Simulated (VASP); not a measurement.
# BAs (F-43m) in VASP: a series of runs, part 2 of 2

VASP 6.6.1.

## (4) Single point, LDA

This run uses another cell than the first one, of 12.91 Å³/atom.

File INCAR:

```
ALGO = Normal
EDIFF = 1E-6
ENCUT = 500
GGA = CA
GGA_COMPAT = False
ISIF = 2
ISMEAR = 0
LASPH = True
LCHARG = False
LREAL = False
LWAVE = False
NBANDS = 11
NELM = 120
PREC = Accurate
SIGMA = 0.01
```

File KPOINTS:

```
k-points
0
Gamma
  10 10 10
```

File POSCAR:

```
BAs
1.0
    0.0000000000      2.3459131789      2.3459131789
    2.3459131789      0.0000000000      2.3459131789
    2.3459131789      2.3459131789      0.0000000000
B As
1 1
Direct
    0.0000000000      0.0000000000      0.0000000000
    0.7500000000      0.7500000000      0.7500000000
```

Potentials or basis: VASP PAW LDA potentials, release 64 (B, As).

Run with:

```
> cat potpaw_LDA.64/B/POTCAR potpaw_LDA.64/As/POTCAR > POTCAR
> mpirun -np 1 vasp_std > vasp.out
```

OUTCAR:

```text
EDIFF = 1E-6
   ENCUT = 500
   GGA = CA
   ISIF = 2
   ISMEAR = 0
   LASPH = True
   LREAL = False
   NELM = 120
   PREC = Accurate

 ion  position               nearest neighbor table
   1  0.000  0.000  0.000-   2 2.03   2 2.03   2 2.03   2 2.03
   2  0.750  0.750  0.750-   1 2.03   1 2.03   1 2.03   1 2.03

  LATTYP: Found a face centered cubic cell.
 ALAT       =     4.6918263578

  Lattice vectors:

 A1 = (   0.0000000000,   2.3459131789,   2.3459131789)
 A2 = (   2.3459131789,   0.0000000000,   2.3459131789)
 A3 = (   2.3459131789,   2.3459131789,   0.0000000000)

Analysis of symmetry for initial positions (statically):
=====================================================================
 Subroutine PRICEL returns:
 Original cell was already a primitive cell.

 Routine SETGRP: Setting up the symmetry group for a
 face centered cubic supercell.

 Subroutine GETGRP returns: Found 24 space group operations
 (whereof 24 operations were pure point group operations)
 out of a pool of 48 trial point group operations.

The static configuration has the point symmetry T_d .

Analysis of symmetry for dynamics (positions and initial velocities):
=====================================================================
 Subroutine PRICEL returns:
 Original cell was already a primitive cell.

 Routine SETGRP: Setting up the symmetry group for a
 face centered cubic supercell.

 Subroutine GETGRP returns: Found 24 space group operations
 (whereof 24 operations were pure point group operations)
 out of a pool of 48 trial point group operations.

The dynamic configuration has the point symmetry T_d .

 Subroutine INISYM returns: Found 24 space group operations
 (whereof 24 operations are pure point group operations),
 and found     1 'primitive' translations

----------------------------------------------------------------------------------------

                                     Primitive cell

  volume of cell :      25.8206

  direct lattice vectors                    reciprocal lattice vectors
     0.000000000  2.345913179  2.345913179    -0.213136618  0.213136618  0.213136618
     2.345913179  0.000000000  2.345913179     0.213136618 -0.213136618  0.213136618
     2.345913179  2.345913179  0.000000000     0.213136618  0.213136618 -0.213136618

  length of vectors
     3.317622234  3.317622234  3.317622234     0.369163451  0.369163451  0.369163451

  position of ions in fractional coordinates (direct lattice)
     0.000000000  0.000000000  0.000000000
     0.750000000  0.750000000  0.750000000

  ion indices of the primitive-cell ions
   primitive index   ion index
                 1           1
                 2           2

----------------------------------------------------------------------------------------

 KPOINTS: k-points

Automatic generation of k-mesh.
 Grid dimensions read from file:
 generate k-points for:   10   10   10

 Generating k-lattice:

  Cartesian coordinates                     Fractional coordinates (reciprocal lattice)
    -0.021313662  0.021313662  0.021313662     0.100000000  0.000000000  0.000000000
     0.021313662 -0.021313662  0.021313662     0.000000000  0.100000000  0.000000000
     0.021313662  0.021313662 -0.021313662     0.000000000  0.000000000  0.100000000

  Length of vectors
     0.036916345  0.036916345  0.036916345

  Shift w.r.t. Gamma in fractional coordinates (k-lattice)
     0.000000000  0.000000000  0.000000000

 Subroutine IBZKPT returns following result:
 ===========================================

 Found     47 irreducible k-points:

 Following reciprocal coordinates:
            Coordinates               Weight
  0.000000  0.000000  0.000000      1.000000
  0.100000  0.000000  0.000000      8.000000
  0.200000  0.000000  0.000000      8.000000
  0.300000  0.000000  0.000000      8.000000
  0.400000  0.000000  0.000000      8.000000
  0.500000  0.000000  0.000000      4.000000
[... 16 lines left out ...]
  0.300000  0.300000  0.000000      6.000000
  0.400000  0.300000  0.000000     24.000000
 [... further k-points ...]
   k-points           NKPTS =     47   k-points in BZ     NKDIM =     47   number of bands    NBANDS=     11
   number of dos      NEDOS =    301   number of ions     NIONS =      2
   total plane-waves  NPLWV =  13824
   dimension x,y,z NGX =    24 NGY =   24 NGZ =   24
   dimension x,y,z NGXF=    48 NGYF=   48 NGZF=   48
   ions per type =               1   1
   NGX,Y,Z   is equivalent  to a cutoff of  12.03, 12.03, 12.03 a.u.
   NGXF,Y,Z  is equivalent  to a cutoff of  24.05, 24.05, 24.05 a.u.
 SYSTEM =  unknown system
   PREC   = accura    normal or accurate (medium, high low for compatibility)
   ISTART =      0    job   : 0-new  1-cont  2-samecut
   ICHARG =      2    charge: 1-file 2-atom 10-const
   ISPIN  =      1    spin polarized calculation?
   LNONCOLLINEAR =      F non collinear calculations
   LSORBIT =      F    spin-orbit coupling
   LASPH  =      T    aspherical Exc in radial PAW
   ENCUT  =  500.0 eV  36.75 Ry    6.06 a.u.   6.05  6.05  6.05*2*pi/ulx,y,z
   NELM   =    120;   NELMIN=  2; NELMDL= -5     # of ELM steps
   EDIFF  = 0.1E-05   stopping-criterion for ELM
   LREAL  =      F    real-space projection
[... 7 lines left out ...]
   TEBEG  =    0.0;   TEEND  =   0.0 temperature during run
   PSTRESS=    0.0 pullay stress
   NELECT =       8.0000    total number of electrons
   NUPDOWN=      -1.0000    fix difference up-down
   EMIN   =  10.00;   EMAX   =-10.00  energy-range for DOS
   EFERMI =   0.00;   METHOD = LEGACY
   ISMEAR =     0;   SIGMA  =   0.01  broadening in eV -4-tet -1-fermi 0-gaus
   EFERMI_NEDOS =   21; number of points for ismear=-14 and -15
   IALGO  =     38    algorithm
   IMIX   =      4    mixing-type and parameters
     AMIX     =   0.40;   BMIX     =  1.00
     AMIX_MAG =   1.60;   BMIX_MAG =  1.00
  volume/ion in A,a.u.               =      12.91        87.12
  Fermi-wavevector in a.u.,A,eV,Ry     =   1.107770  2.093382 16.696446  1.227154
  Thomas-Fermi vector in A             =   2.244288
   LORBIT       =      0    0 simple, 1 ext, 2 COOP (PROOUT), +10 PAW based schemes
   GGA     = CA    functional components
   LHFCALC =     F    Hartree Fock is set to
   AEXX    =    0.0000 exact exchange contribution
   IVDW    =     0    specifies the selected vdW correction
   LEPSILON=     F    determine dielectric tensor
   LRPA    =     F    only Hartree local field effects (RPA)
 non-spin polarized calculation
 Gauss-broadening in eV      SIGMA  =   0.01
  energy-cutoff  :      500.00
  volume of cell :       25.82
 maximum number of plane-waves:       666
   NGX = 13   NGY = 13   NGZ = 13

 number of electron       8.0000001 magnetization

 Free energy of the ion-electron system (eV)
  ---------------------------------------------------
  ext. energy  EPLUGINS =         0.00000000
  ---------------------------------------------------
  free energy    TOTEN  =       -12.91308617 eV

  energy without entropy =      -12.91308617  energy(sigma->0) =      -12.91308617

 E-fermi :   6.8513     XC(G=0): -11.0102

 val. band max:        6.7800897999   @ k =   0.0000   0.0000   0.0000
 cond. band min:       7.8533181353   @ k =   0.4000   0.4000   0.0000
 fundamental gap:      1.0732283354
 Fermi energy:         6.8513225088

 k-point     1 :       0.0000    0.0000    0.0000
  band No.  band energies     occupation
      1      -9.0972      2.00000
      2       6.7801      2.00000
      3       6.7801      2.00000
      4       6.7801      2.00000
      5      10.1010      0.00000
      6      10.1010      0.00000
      7      10.1010      0.00000
      8      12.1723      0.00000
      9      16.4155      0.00000
     10      20.0407      0.00000
     11      20.0407      0.00000

 k-point     2 :       0.1000    0.0000    0.0000
  band No.  band energies     occupation
      1      -8.9252      2.00000
      2       5.3568      2.00000
      3       6.4595      2.00000
      4       6.4595      2.00000
      5      10.3440      0.00000
      6      10.5203      0.00000
      7      10.5203      0.00000
      8      12.9201      0.00000
      9      17.1003      0.00000
     10      18.8398      0.00000
     11      18.8398      0.00000
[... 295 lines left out ...]
 k-point    24 :       0.4000    0.3000    0.0000
  band No.  band energies     occupation
      1      -6.3193      2.00000
      2       0.2337      2.00000
      3       2.5774      2.00000
      4       3.0988      2.00000
      5       8.4027      0.00000
      6      10.1316      0.00000
      7      15.9323      0.00000
      8      16.1284      0.00000
      9      19.1531      0.00000
     10      23.0482      0.00000
     11      23.1314      0.00000

 [... further k-points ...]
[... 5 lines left out ...]
  --------------------------------------------------------------------------------------
  -------------------------------------------------------------------------------------
  Total        0.8153886      0.8153886      0.8153886     -0.0000000     -0.0000000      0.0000000
  in kB       50.5952099     50.5952099     50.5952099     -0.0000000     -0.0000000      0.0000000
  external PRESSURE =      50.5952099 kB  Pullay stress =       0.0000000 kB

 VOLUME and BASIS-vectors are now :
 -----------------------------------------------------------------------------
  energy-cutoff  :      500.00
  volume of cell :       25.82
      direct lattice vectors                 reciprocal lattice vectors
     0.000000000  2.345913179  2.345913179    -0.213136618  0.213136618  0.213136618
     2.345913179  0.000000000  2.345913179     0.213136618 -0.213136618  0.213136618
     2.345913179  2.345913179  0.000000000     0.213136618  0.213136618 -0.213136618

 POSITION                                       TOTAL-FORCE (eV/Angst)
 -----------------------------------------------------------------------------------
      0.00000      0.00000      0.00000        -0.000000     -0.000000     -0.000000
      3.51887      3.51887      3.51887         0.000000      0.000000      0.000000
 -----------------------------------------------------------------------------------
    total drift:                               -0.000000     -0.000000     -0.000000

  FREE ENERGIE OF THE ION-ELECTRON SYSTEM (eV)
  ---------------------------------------------------
  free  energy   TOTEN  =       -12.9130861733 eV

  energy  without entropy=      -12.9130861733  energy(sigma->0) =      -12.91308617
```

stdout:

```text
POSCAR found type information on POSCAR B As
 POSCAR found :  2 types and       2 ions
 scaLAPACK will be used
 LDA part: xc-table for (Slater(with rela. corr.)+CA(PZ))
 , standard interpolation
 POSCAR, INCAR and KPOINTS ok, starting setup
 FFT: planning ... GRIDC
 FFT: planning ... GRID_SOFT
 FFT: planning ... GRID
 WAVECAR not read
 entering main loop
```

It took 4.2 s on 1 thread of Intel Xeon 8481C, shared host; peak memory 0.14 GiB.

What came out:

```
Free energy            : -12.9131 eV
Pressure               : 5.1 GPa
Band gap on the k mesh : 1.07 eV (least direct gap 3.32 eV)
```

Levels at points of the mesh, in eV from the valence-band top:
```tsv
k point	band 1	band 2	band 3	band 4	band 5	band 6	band 7	band 8
(0.00, 0.00, 0.00)	-15.88	0.00	0.00	0.00	3.32	3.32	3.32	5.39
(0.50, 0.00, 0.00)	-12.82	-9.16	-1.91	-1.91	3.02	4.81	4.81	8.80
(0.50, 0.50, 0.00)	-11.46	-8.73	-4.31	-4.31	1.29	1.35	11.76	11.76
```

Caveat: the cell stands under pressure. A k mesh can miss the band edges.

## (5) Single point, LDA

This run uses another cell than the first one, of 12.34 Å³/atom.

File INCAR:

```
SYSTEM = BAs
PREC = Accurate
ENCUT = 500
EDIFF = 1E-6
ISMEAR = 0
SIGMA = 0.01
LREAL = .FALSE.
LASPH = .TRUE.
NELM = 120
ALGO = Normal
ISIF = 2
LWAVE = .FALSE.
LCHARG = .FALSE.
GGA = CA
NBANDS = 11
GGA_COMPAT = .FALSE.
```

File KPOINTS:

```
Automatic mesh
0
G
  10 10 10
  0 0 0
```

File POSCAR:

```
BAs
1.0
    0.0000000000      2.3109568032      2.3109568032
    2.3109568032      0.0000000000      2.3109568032
    2.3109568032      2.3109568032      0.0000000000
B As
1 1
Direct
    0.0000000000      0.0000000000      0.0000000000
    0.7500000000      0.7500000000      0.7500000000
```

Potentials or basis: VASP PAW LDA potentials, release 64 (B, As).

Run with:

```
> cat potpaw_LDA.64/B/POTCAR potpaw_LDA.64/As/POTCAR > POTCAR
> mpirun -np 1 vasp_std > vasp.out
```

OUTCAR:

```text
SYSTEM = BAs
   PREC = Accurate
   ENCUT = 500
   EDIFF = 1E-6
   ISMEAR = 0
   LREAL = .FALSE.
   LASPH = .TRUE.
   NELM = 120
   ISIF = 2
   GGA = CA

 ion  position               nearest neighbor table
   1  0.000  0.000  0.000-   2 2.00   2 2.00   2 2.00   2 2.00
   2  0.750  0.750  0.750-   1 2.00   1 2.00   1 2.00   1 2.00

  LATTYP: Found a face centered cubic cell.
 ALAT       =     4.6219136064

  Lattice vectors:

 A1 = (   0.0000000000,   2.3109568032,   2.3109568032)
 A2 = (   2.3109568032,   0.0000000000,   2.3109568032)
 A3 = (   2.3109568032,   2.3109568032,   0.0000000000)
[... 512 lines left out ...]
      7      16.8178      0.00000
      8      16.9774      0.00000
      9      20.1059      0.00000
     10      23.9032      0.00000
     11      24.3024      0.00000

 [... further k-points ...]
[... 5 lines left out ...]
  --------------------------------------------------------------------------------------
  -------------------------------------------------------------------------------------
  Total        2.0516881      2.0516881      2.0516881     -0.0000000      0.0000000     -0.0000000
  in kB      133.1730772    133.1730772    133.1730772     -0.0000000      0.0000000     -0.0000000
  external PRESSURE =     133.1730772 kB  Pullay stress =       0.0000000 kB

 VOLUME and BASIS-vectors are now :
 -----------------------------------------------------------------------------
  energy-cutoff  :      500.00
  volume of cell :       24.68
      direct lattice vectors                 reciprocal lattice vectors
     0.000000000  2.310956803  2.310956803    -0.216360600  0.216360600  0.216360600
     2.310956803  0.000000000  2.310956803     0.216360600 -0.216360600  0.216360600
     2.310956803  2.310956803  0.000000000     0.216360600  0.216360600 -0.216360600

 POSITION                                       TOTAL-FORCE (eV/Angst)
 -----------------------------------------------------------------------------------
      0.00000      0.00000      0.00000        -0.000000      0.000000     -0.000000
      3.46644      3.46644      3.46644         0.000000      0.000000      0.000000
 -----------------------------------------------------------------------------------
    total drift:                               -0.000000     -0.000000     -0.000000

  FREE ENERGIE OF THE ION-ELECTRON SYSTEM (eV)
  ---------------------------------------------------
  free  energy   TOTEN  =       -12.8486320318 eV

  energy  without entropy=      -12.8486320318  energy(sigma->0) =      -12.84863203
```

It took 6.2 s on 1 thread of Intel Xeon 8481C, shared host; peak memory 0.13 GiB.

What came out:

* Free energy: -12.8486 eV
* Pressure: 13.3 GPa
* Band gap on the k mesh: 1.03 eV (least direct gap 3.38 eV)

Caveat: the cell stands under pressure. A k mesh can miss the band edges.

## (6) Summary

| cell | gap on the mesh (eV) | pressure (GPa) |
| --- | --- | --- |
| a = 3.217 Å, angles 60.0°, 2 atoms | 0.99 | 23.6 |
| a = 3.182 Å, angles 60.0°, 2 atoms | 0.95 | 31.9 |
| a = 3.318 Å, angles 60.0°, 2 atoms | 1.07 | 5.1 |
| a = 3.268 Å, angles 60.0°, 2 atoms | 1.03 | 13.3 |

Alike in all rows: task single point; level LDA; potentials or basis VASP PAW LDA potentials, release 64 (B, As); no spin polarisation; k mesh 10 × 10 × 10; cutoff (eV) 500; smearing gaussian 0.01 eV.

Caveats: the cell stands under pressure.

Absolute energies hang on the potentials; compare differences alone.
